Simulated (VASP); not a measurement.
# As (Pm-3m) in VASP: single point with LDA

Aim: the single point of As with LDA.

Everything below comes from runs of VASP 6.6.1. Logs are shortened: lines on timing, memory, paths and dates and some standing lists are left out, and cuts for length are marked.

## (1) The cell of the first run

Symmetry: Pm-3m, No. 221, cubic system. Conventional cell: a = 2.493 Å, b = 2.493 Å, c = 2.493 Å, α = 90.00°, β = 90.00°, γ = 90.00°. As (site symmetry m-3m) has 6 As at 2.49 Å within 3.3 Å.

This isn't the form of As at room conditions, which is rhombohedral.

## (2) Single point, LDA

Input file INCAR:

```
SYSTEM = As
PREC = Accurate ; ENCUT = 500
EDIFF = 1E-6 ; ISMEAR = -1
SIGMA = 0.1 ; LREAL = .False.
LASPH = .True. ; NELM = 120
ALGO = Normal ; ISIF = 2
LWAVE = .False. ; LCHARG = .True.
GGA = CA ; LELF = .True.
LVHAR = .True. ; NBANDS = 8
GGA_COMPAT = .False.
```

Input file KPOINTS:

```
Automatic mesh
0
Gamma
  15 15 15
  0 0 0
```

Input file POSCAR:

```
As
1.0
    2.4926789903      0.0000000000      0.0000000000
    0.0000000000      2.4926789903      0.0000000000
    0.0000000000      0.0000000000      2.4926789903
As
1
Direct
    0.0000000000      0.0000000000      0.0000000000
```

Potentials or basis: VASP PAW LDA potentials, release 64 (As).

Command:

```sh
> cat potpaw_LDA.64/As/POTCAR > POTCAR
> mpirun -np 1 vasp_std > vasp.out
```

OUTCAR:

```text
SYSTEM = As
   PREC = Accurate
   ENCUT = 500
   EDIFF = 1E-6
   ISMEAR = -1
   LREAL = .False.
   LASPH = .True.
   NELM = 120
   ISIF = 2
   GGA = CA

 ion  position               nearest neighbor table
   1  0.000  0.000  0.000-

  LATTYP: Found a simple cubic cell.
 ALAT       =     2.4926789903

  Lattice vectors:

 A1 = (   2.4926789903,   0.0000000000,   0.0000000000)
 A2 = (   0.0000000000,   2.4926789903,   0.0000000000)
 A3 = (   0.0000000000,   0.0000000000,   2.4926789903)

Analysis of symmetry for initial positions (statically):
=====================================================================
 Subroutine PRICEL returns:
 Original cell was already a primitive cell.

 Routine SETGRP: Setting up the symmetry group for a
 simple cubic supercell.

 Subroutine GETGRP returns: Found 48 space group operations
 (whereof 48 operations were pure point group operations)
 out of a pool of 48 trial point group operations.

The static configuration has the point symmetry O_h .

Analysis of symmetry for dynamics (positions and initial velocities):
=====================================================================
 Subroutine PRICEL returns:
 Original cell was already a primitive cell.

 Routine SETGRP: Setting up the symmetry group for a
 simple cubic supercell.

 Subroutine GETGRP returns: Found 48 space group operations
 (whereof 48 operations were pure point group operations)
 out of a pool of 48 trial point group operations.

The dynamic configuration has the point symmetry O_h .

 Subroutine INISYM returns: Found 48 space group operations
 (whereof 48 operations are pure point group operations),
 and found     1 'primitive' translations

----------------------------------------------------------------------------------------

                                     Primitive cell

  volume of cell :      15.4881

  direct lattice vectors                    reciprocal lattice vectors
     2.492678990  0.000000000  0.000000000     0.401174802  0.000000000  0.000000000
     0.000000000  2.492678990  0.000000000     0.000000000  0.401174802  0.000000000
     0.000000000  0.000000000  2.492678990     0.000000000  0.000000000  0.401174802

  length of vectors
     2.492678990  2.492678990  2.492678990     0.401174802  0.401174802  0.401174802

  position of ions in fractional coordinates (direct lattice)
     0.000000000  0.000000000  0.000000000
[... 75 lines left out ...]
   NELM   =    120;   NELMIN=  2; NELMDL= -5     # of ELM steps
   EDIFF  = 0.1E-05   stopping-criterion for ELM
   LREAL  =      F    real-space projection
   EDIFFG = 0.1E-04   stopping-criterion for IOM
   NSW    =      0    number of steps for IOM
   IBRION =     -1    ionic relax: 0-MD 1-quasi-New 2-CG
   NFREE  =      0    steps in history (QN), initial steepest desc. (CG)
   ISIF   =      2    stress and relaxation
   ISYM   =      2    0-nonsym 1-usesym 2-fastsym
   POTIM  = 0.5000    time-step for ionic-motion
   TEBEG  =    0.0;   TEEND  =   0.0 temperature during run
   PSTRESS=    0.0 pullay stress
   NELECT =       5.0000    total number of electrons
   NUPDOWN=      -1.0000    fix difference up-down
   EMIN   =  10.00;   EMAX   =-10.00  energy-range for DOS
   EFERMI =   0.00;   METHOD = LEGACY
   ISMEAR =    -1;   SIGMA  =   0.10  broadening in eV -4-tet -1-fermi 0-gaus
   EFERMI_NEDOS =   21; number of points for ismear=-14 and -15
   IALGO  =     38    algorithm
   IMIX   =      4    mixing-type and parameters
     AMIX     =   0.40;   BMIX     =  1.00
     AMIX_MAG =   1.60;   BMIX_MAG =  1.00
  volume/ion in A,a.u.               =      15.49       104.52
  Fermi-wavevector in a.u.,A,eV,Ry     =   1.123048  2.122254 17.160181  1.261238
  Thomas-Fermi vector in A             =   2.259712
   LORBIT       =      0    0 simple, 1 ext, 2 COOP (PROOUT), +10 PAW based schemes
   GGA     = CA    functional components
   LHFCALC =     F    Hartree Fock is set to
   AEXX    =    0.0000 exact exchange contribution
   IVDW    =     0    specifies the selected vdW correction
   LEPSILON=     F    determine dielectric tensor
   LRPA    =     F    only Hartree local field effects (RPA)
 non-spin polarized calculation
  energy-cutoff  :      500.00
  volume of cell :       15.49
 maximum number of plane-waves:       405
   NGX =  9   NGY =  9   NGZ =  9

 number of electron       4.9999999 magnetization

 Free energy of the ion-electron system (eV)
  ---------------------------------------------------
  ext. energy  EPLUGINS =         0.00000000
  ---------------------------------------------------
  free energy    TOTEN  =        -5.02016265 eV

  energy without entropy =       -5.00650380  energy(sigma->0) =       -5.01333323

 E-fermi :   9.2801     XC(G=0): -11.6532

 val. band max:        9.2434971780   @ k =   0.4667   0.4000   0.4000
 cond. band min:       9.3787614535   @ k =   0.2667   0.2000   0.0000
 fundamental gap:      0.1352642756
 Fermi energy:         9.2801239891

 k-point     1 :       0.0000    0.0000    0.0000
  band No.  band energies     occupation
      1      -8.3620      2.00000
      2      14.2267      0.00000
      3      14.2267      0.00000
      4      14.2267      0.00000
      5      17.9772      0.00000
      6      17.9772      0.00000
      7      21.8751      0.00000
      8      37.3742      0.00000
[... 243 lines left out ...]
 k-point    24 :       0.3333    0.2000    0.0000
  band No.  band energies     occupation
      1      -4.9766      2.00000
      2       4.0926      2.00000
      3      10.0947      0.00058
      4      17.2001      0.00000
      5      19.6335      0.00000
      6      22.6185      0.00000
      7      28.2087      0.00000
      8      28.6315      0.00000

 [... further k-points ...]

------------------------ aborting loop because EDIFF is reached ----------------------------------------

  FORCE on cell =-STRESS in cart. coord.  units (eV):
  Direction    XX          YY          ZZ          XY          YZ          ZX
  --------------------------------------------------------------------------------------
  -------------------------------------------------------------------------------------
  Total        3.1265923      3.1265923      3.1265923     -0.0000000      0.0000000     -0.0000000
  in kB      323.4318442    323.4318442    323.4318442     -0.0000000      0.0000000     -0.0000000
  external PRESSURE =     323.4318442 kB  Pullay stress =       0.0000000 kB

 VOLUME and BASIS-vectors are now :
 -----------------------------------------------------------------------------
  energy-cutoff  :      500.00
  volume of cell :       15.49
      direct lattice vectors                 reciprocal lattice vectors
     2.492678990  0.000000000  0.000000000     0.401174802  0.000000000  0.000000000
     0.000000000  2.492678990  0.000000000     0.000000000  0.401174802  0.000000000
     0.000000000  0.000000000  2.492678990     0.000000000  0.000000000  0.401174802

 POSITION                                       TOTAL-FORCE (eV/Angst)
 -----------------------------------------------------------------------------------
      0.00000      0.00000      0.00000         0.000000      0.000000      0.000000
 -----------------------------------------------------------------------------------
    total drift:                               -0.000000      0.000000      0.000000

  FREE ENERGIE OF THE ION-ELECTRON SYSTEM (eV)
  ---------------------------------------------------
  free  energy   TOTEN  =        -5.0201626517 eV

  energy  without entropy=       -5.0065038003  energy(sigma->0) =       -5.01333323
```

stdout:

```text
POSCAR found type information on POSCAR As
 POSCAR found :  1 types and       1 ions
 scaLAPACK will be used
 LDA part: xc-table for (Slater(with rela. corr.)+CA(PZ))
 , standard interpolation
 POSCAR, INCAR and KPOINTS ok, starting setup
 FFT: planning ... GRIDC
 FFT: planning ... GRID_SOFT
 FFT: planning ... GRID
 WAVECAR not read
 entering main loop
```

It used 5.3 s of CPU time on 1 thread of Intel(R) Xeon(R) Processor (Emerald Rapids) (shared host).

What came out:

- Free energy: -5.0202 eV
- Pressure: 32.3 GPa
- Band gap on the k mesh: zero (an odd number of electrons rules out a gap without spin polarisation)

Caveat: the cell stands under pressure; an odd number of electrons without spin polarisation forces a metal; a magnetic or distorted state may lie lower.

The gap in the log of VASP goes by the Fermi energy; the results here count the filled bands.